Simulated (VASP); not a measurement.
# In4Sb3As (Pm) in VASP: notebook

In4Sb3As is run at these levels: PBE; tasks: single point.

All numbers are computed with VASP 6.6.1; they aren't measurements. Logs are shortened: lines on timing, memory, paths and dates and some standing lists are left out, and cuts for length are marked.

## 1. The cell of the first run

Symmetry: Pm, No. 6, monoclinic system. The conventional cell has a = 7.567 Å, b = 4.607 Å, c = 7.969 Å, α = 90.00°, β = 90.04°, γ = 90.00°. Within 3.6 Å of As (site symmetry m) lie 4 In at 2.70 to 2.75 Å. Sb (site symmetry m) has 4 In at 2.86 to 2.90 Å within 3.8 Å. Within 3.7 Å of Sb (site symmetry m) lie 4 In at 2.84 to 2.89 Å. Within 3.7 Å of Sb (site symmetry m) lie 4 In at 2.84 to 2.87 Å. Within 3.6 Å of In (site symmetry m) lie 1 As at 2.70 Å and 3 Sb at 2.85 Å. In (site symmetry m) has 4 Sb at 2.84 to 2.86 Å within 3.7 Å. In (site symmetry m) has 2 As at 2.75 Å and 2 Sb at 2.89 to 2.90 Å within 3.6 Å. In (site symmetry m) has 1 As at 2.71 Å and 3 Sb at 2.87 Å within 3.6 Å.

## 2. Single point, PBE

INCAR reads:

```
PREC = Accurate
ENCUT = 520
EDIFF = 1E-6
ISMEAR = -1
SIGMA = 0.02
LREAL = F
LASPH = T
NELM = 100
ALGO = Normal
ISIF = 2
LWAVE = F
LCHARG = F
GGA = PE
NBANDS = 46
```

KPOINTS reads:

```
Automatic mesh
0
Gamma
  4 6 4
```

POSCAR reads:

```
In4Sb3As
1.0
    7.5671218882      0.0000000000     -0.0029124521
    0.0000000000      4.6073959722      0.0000000000
   -0.0030891090      0.0000000000      7.9693141150
As Sb In
1 3 4
Direct
   -0.0026695030      0.0000000000      0.3312131217
    0.0021677974      0.5000000000      0.8342623859
    0.4987044304      0.5000000000      0.1728405145
    0.5033213748      0.0000000000      0.6618947235
    0.3547227958      0.0000000000      0.3335160561
    0.3804146467      0.5000000000      0.8344082574
    0.8806945739      0.5000000000      0.1791354594
    0.8826438841      0.0000000000      0.6527294815
```

Potentials or basis: VASP PAW PBE potentials, release 64 (As, Sb, In_d).

On the command line:

```console
$ cat potpaw_PBE.64/As/POTCAR potpaw_PBE.64/Sb/POTCAR potpaw_PBE.64/In_d/POTCAR > POTCAR
$ mpirun -np 1 vasp_std > vasp.out
```

OUTCAR:

```text
PREC = Accurate
   ENCUT = 520
   EDIFF = 1E-6
   ISMEAR = -1
   LREAL = F
   LASPH = T
   NELM = 100
   ISIF = 2
   GGA = PE

 ion  position               nearest neighbor table
   1  0.997  0.000  0.331-   5 2.70   8 2.71   7 2.75   7 2.75
   2  0.002  0.500  0.834-   6 2.86   8 2.87   8 2.87   7 2.90
   3  0.499  0.500  0.173-   6 2.84   5 2.85   5 2.85   7 2.89
   4  0.503  0.000  0.662-   6 2.84   6 2.84   5 2.85   8 2.87
   5  0.355  0.000  0.334-   1 2.70   4 2.85   3 2.85   3 2.85
   6  0.380  0.500  0.834-   4 2.84   4 2.84   3 2.84   2 2.86
   7  0.881  0.500  0.179-   1 2.75   1 2.75   3 2.89   2 2.90
   8  0.883  0.000  0.653-   1 2.71   2 2.87   2 2.87   4 2.87

  LATTYP: Found a simple monoclinic cell.
 ALAT       =     7.5671224487
 B/A-ratio  =     0.6088702811
 C/A-ratio  =     1.0531499613
 COS(beta)  =    -0.0007725077

  Lattice vectors:

 A1 = (   7.5671218882,   0.0000000000,  -0.0029124521)
 A2 = (   0.0000000000,   4.6073959722,   0.0000000000)
 A3 = (  -0.0030891090,   0.0000000000,   7.9693141150)

Analysis of symmetry for initial positions (statically):
=====================================================================
 Subroutine PRICEL returns:
 Original cell was already a primitive cell.

 Routine SETGRP: Setting up the symmetry group for a
 simple monoclinic supercell.

 Subroutine GETGRP returns: Found  2 space group operations
 (whereof  2 operations were pure point group operations)
 out of a pool of  4 trial point group operations.

The static configuration has the point symmetry C_1h.

Analysis of symmetry for dynamics (positions and initial velocities):
=====================================================================
 Subroutine PRICEL returns:
 Original cell was already a primitive cell.

 Routine SETGRP: Setting up the symmetry group for a
 simple monoclinic supercell.

 Subroutine GETGRP returns: Found  2 space group operations
 (whereof  2 operations were pure point group operations)
 out of a pool of  4 trial point group operations.

The dynamic configuration has the point symmetry C_1h.

 Subroutine INISYM returns: Found  2 space group operations
 (whereof  2 operations are pure point group operations),
 and found     1 'primitive' translations

----------------------------------------------------------------------------------------

                                     Primitive cell

  volume of cell :     277.8479

  direct lattice vectors                    reciprocal lattice vectors
     7.567121888  0.000000000 -0.002912452     0.132150660  0.000000000  0.000051225
     0.000000000  4.607395972  0.000000000     0.000000000  0.217042339  0.000000000
    -0.003089109  0.000000000  7.969314115     0.000048296  0.000000000  0.125481332

  length of vectors
     7.567122449  4.607395972  7.969314714     0.132150670  0.217042339  0.125481341

  position of ions in fractional coordinates (direct lattice)
     0.997330497  0.000000000  0.331213122
     0.002167797  0.500000000  0.834262386
     0.498704430  0.500000000  0.172840515
     0.503321375  0.000000000  0.661894723
     0.354722796  0.000000000  0.333516056
     0.380414647  0.500000000  0.834408257
     0.880694574  0.500000000  0.179135459
     0.882643884  0.000000000  0.652729482

  ion indices of the primitive-cell ions
   primitive index   ion index
                 1           1
                 2           2
                 3           3
                 4           4
                 5           5
                 6           6
                 7           7
                 8           8

----------------------------------------------------------------------------------------

 KPOINTS: Automatic mesh

Automatic generation of k-mesh.
 Grid dimensions read from file:
 generate k-points for:    4    6    4

 Generating k-lattice:

  Cartesian coordinates                     Fractional coordinates (reciprocal lattice)
     0.033037665  0.000000000  0.000012806     0.250000000  0.000000000  0.000000000
     0.000000000  0.036173723  0.000000000     0.000000000  0.166666667  0.000000000
     0.000012074  0.000000000  0.031370333     0.000000000  0.000000000  0.250000000

  Length of vectors
     0.033037667  0.036173723  0.031370335

  Shift w.r.t. Gamma in fractional coordinates (k-lattice)
     0.000000000  0.000000000  0.000000000

 Subroutine IBZKPT returns following result:
 ===========================================

 Found     40 irreducible k-points:

 Following reciprocal coordinates:
            Coordinates               Weight
  0.000000  0.000000  0.000000      1.000000
  0.250000  0.000000 -0.000000      2.000000
  0.500000  0.000000 -0.000000      1.000000
  0.000000  0.166667  0.000000      2.000000
  0.250000  0.166667 -0.000000      4.000000
  0.500000  0.166667 -0.000000      2.000000
[... 16 lines left out ...]
  0.500000  0.333333  0.250000      4.000000
 -0.250000  0.333333  0.250000      4.000000
 [... further k-points ...]
   k-points           NKPTS =     40   k-points in BZ     NKDIM =     40   number of bands    NBANDS=     46
   number of dos      NEDOS =    301   number of ions     NIONS =      8
   total plane-waves  NPLWV = 120960
   dimension x,y,z NGX =    56 NGY =   36 NGZ =   60
   dimension x,y,z NGXF=   112 NGYF=   72 NGZF=  120
   ions per type =               1   3   4
   NGX,Y,Z   is equivalent  to a cutoff of  12.30, 12.99, 12.52 a.u.
   NGXF,Y,Z  is equivalent  to a cutoff of  24.61, 25.98, 25.03 a.u.
 SYSTEM =  unknown system
   PREC   = accura    normal or accurate (medium, high low for compatibility)
   ISTART =      0    job   : 0-new  1-cont  2-samecut
   ICHARG =      2    charge: 1-file 2-atom 10-const
   ISPIN  =      1    spin polarized calculation?
   LNONCOLLINEAR =      F non collinear calculations
   LSORBIT =      F    spin-orbit coupling
   LASPH  =      T    aspherical Exc in radial PAW
   ENCUT  =  520.0 eV  38.22 Ry    6.18 a.u.  14.07  8.57 14.82*2*pi/ulx,y,z
   NELM   =    100;   NELMIN=  2; NELMDL= -5     # of ELM steps
   EDIFF  = 0.1E-05   stopping-criterion for ELM
   LREAL  =      F    real-space projection
   EDIFFG = 0.1E-04   stopping-criterion for IOM
   NSW    =      0    number of steps for IOM
   IBRION =     -1    ionic relax: 0-MD 1-quasi-New 2-CG
   NFREE  =      0    steps in history (QN), initial steepest desc. (CG)
   ISIF   =      2    stress and relaxation
   ISYM   =      2    0-nonsym 1-usesym 2-fastsym
   POTIM  = 0.5000    time-step for ionic-motion
   TEBEG  =    0.0;   TEEND  =   0.0 temperature during run
   PSTRESS=    0.0 pullay stress
   NELECT =      72.0000    total number of electrons
   NUPDOWN=      -1.0000    fix difference up-down
   EMIN   =  10.00;   EMAX   =-10.00  energy-range for DOS
   EFERMI =   0.00;   METHOD = LEGACY
   ISMEAR =    -1;   SIGMA  =   0.02  broadening in eV -4-tet -1-fermi 0-gaus
   EFERMI_NEDOS =   21; number of points for ismear=-14 and -15
   IALGO  =     38    algorithm
   IMIX   =      4    mixing-type and parameters
     AMIX     =   0.40;   BMIX     =  1.00
     AMIX_MAG =   1.60;   BMIX_MAG =  1.00
  volume/ion in A,a.u.               =      34.73       234.38
  Fermi-wavevector in a.u.,A,eV,Ry     =   1.043718  1.972342 14.821477  1.089348
  Thomas-Fermi vector in A             =   2.178440
   LORBIT       =      0    0 simple, 1 ext, 2 COOP (PROOUT), +10 PAW based schemes
   GGA     = PE    functional components
   LHFCALC =     F    Hartree Fock is set to
   AEXX    =    0.0000 exact exchange contribution
   IVDW    =     0    specifies the selected vdW correction
   LEPSILON=     F    determine dielectric tensor
   LRPA    =     F    only Hartree local field effects (RPA)
 non-spin polarized calculation
  energy-cutoff  :      520.00
  volume of cell :      277.85
 maximum number of plane-waves:      7520
   NGX = 29   NGY = 17   NGZ = 29

 number of electron      71.9999987 magnetization

 Free energy of the ion-electron system (eV)
  ---------------------------------------------------
  ext. energy  EPLUGINS =         0.00000000
  ---------------------------------------------------
  free energy    TOTEN  =       -28.37935595 eV

  energy without entropy =      -28.37890004  energy(sigma->0) =      -28.37912800

 E-fermi :   4.3865     XC(G=0):  -8.4770

 val. band max:        4.3615656593   @ k =   0.0000   0.0000   0.0000
 cond. band min:       4.4111380799   @ k =   0.0000   0.0000   0.0000
 fundamental gap:      0.0495724205
 Fermi energy:         4.3865431638

 k-point     1 :       0.0000    0.0000    0.0000
  band No.  band energies     occupation
      1     -10.3031      2.00000
      2     -10.2690      2.00000
      3     -10.2406      2.00000
      4     -10.2034      2.00000
      5     -10.1860      2.00000
      6     -10.1831      2.00000
[... 38 lines left out ...]
     45       8.2497      0.00000
     46       8.8061      0.00000

 k-point     2 :       0.2500    0.0000   -0.0000
  band No.  band energies     occupation
      1     -10.3020      2.00000
      2     -10.2685      2.00000
      3     -10.2404      2.00000
      4     -10.2035      2.00000
      5     -10.1858      2.00000
      6     -10.1823      2.00000
[... 38 lines left out ...]
     45       7.7831      0.00000
     46       8.5242      0.00000

 k-point     3 :       0.5000    0.0000   -0.0000
  band No.  band energies     occupation
      1     -10.3010      2.00000
      2     -10.2681      2.00000
      3     -10.2401      2.00000
      4     -10.2035      2.00000
      5     -10.1856      2.00000
      6     -10.1815      2.00000
[... 1018 lines left out ...]
     45       8.7662      0.00000
     46       8.9859      0.00000

 k-point    24 :      -0.2500    0.3333    0.2500
  band No.  band energies     occupation
      1     -10.3104      2.00000
      2     -10.2700      2.00000
      3     -10.2440      2.00000
      4     -10.1972      2.00000
      5     -10.1922      2.00000
      6     -10.1743      2.00000
[... 38 lines left out ...]
     45       8.5644      0.00000
     46       8.7145      0.00000

 [... further k-points ...]

------------------------ aborting loop because EDIFF is reached ----------------------------------------

  FORCE on cell =-STRESS in cart. coord.  units (eV):
  Direction    XX          YY          ZZ          XY          YZ          ZX
  --------------------------------------------------------------------------------------
  -------------------------------------------------------------------------------------
  Total       -0.0593353     -0.0567564     -0.0678942      0.0000000      0.0000000      0.0054332
  in kB       -0.3421502     -0.3272790     -0.3915037      0.0000000      0.0000000      0.0313301
  external PRESSURE =      -0.3536443 kB  Pullay stress =       0.0000000 kB

 VOLUME and BASIS-vectors are now :
 -----------------------------------------------------------------------------
  energy-cutoff  :      520.00
  volume of cell :      277.85
      direct lattice vectors                 reciprocal lattice vectors
     7.567121888  0.000000000 -0.002912452     0.132150660  0.000000000  0.000051225
     0.000000000  4.607395972  0.000000000     0.000000000  0.217042339  0.000000000
    -0.003089109  0.000000000  7.969314115     0.000048296  0.000000000  0.125481332

 POSITION                                       TOTAL-FORCE (eV/Angst)
 -----------------------------------------------------------------------------------
      7.54590      0.00000      2.63664         0.002802      0.000000      0.001517
      0.01383      2.30370      6.64849         0.001513      0.000000      0.002569
      3.77322      2.30370      1.37597         0.000532      0.000000      0.000300
      3.80665      0.00000      5.27338        -0.001435      0.000000     -0.000822
      2.68320      0.00000      2.65686         0.000576      0.000000      0.000895
      2.87607      2.30370      6.64855         0.003480      0.000000      0.002482
      6.66377      2.30370      1.42502        -0.004832      0.000000     -0.008330
      6.67706      0.00000      5.19924        -0.002636      0.000000      0.001388
 -----------------------------------------------------------------------------------
    total drift:                                0.002656     -0.000000     -0.001396

  FREE ENERGIE OF THE ION-ELECTRON SYSTEM (eV)
  ---------------------------------------------------
  free  energy   TOTEN  =       -28.3793559533 eV

  energy  without entropy=      -28.3789000426  energy(sigma->0) =      -28.37912800
```

Wall time 12 min (1 thread of Intel Xeon Platinum 8375C at 2.90GHz (Ice Lake), shared host); peak memory 0.62 GiB.

Results:

```yaml
Free_energy: -28.3794 eV
Pressure: 0.0 GPa
Largest_force: 0.010 eV/Å
Band_gap_on_the_k_mesh: 0.05 eV
```

Forces in eV/Å, atoms in the order of the input:
```
As   0.003  0.000  0.002
Sb   0.002  0.000  0.003
Sb   0.001  0.000  0.000
Sb  -0.001  0.000 -0.001
In   0.001  0.000  0.001
In   0.003  0.000  0.002
In  -0.005  0.000 -0.008
In  -0.003  0.000  0.001
```

Levels at points of the mesh, in eV from the valence-band top:
```tsv
k point	band 34	band 35	band 36	band 37	band 38	band 39
(0.00, 0.00, 0.00)	-0.77	-0.17	0.00	0.05	0.37	1.22
(0.50, 0.00, 0.00)	-0.66	-0.38	-0.38	0.38	1.04	1.05
(0.00, 0.50, 0.00)	-1.75	-1.68	-1.57	2.50	2.52	2.64
(0.50, 0.50, 0.00)	-1.49	-1.43	-1.37	1.54	1.71	1.72
(0.00, 0.00, 0.50)	-0.70	-0.65	-0.36	0.94	1.39	1.58
(0.50, 0.00, 0.50)	-1.05	-1.02	-0.99	1.17	1.66	1.72
(0.00, 0.50, 0.50)	-1.74	-0.97	-0.92	1.16	1.18	1.59
(0.50, 0.50, 0.50)	-1.59	-1.52	-1.45	0.85	0.99	1.05
```

Caveat: spin-orbit coupling is left out, which moves the levels of the heavy elements.

(Continued in part 2 of 2.)
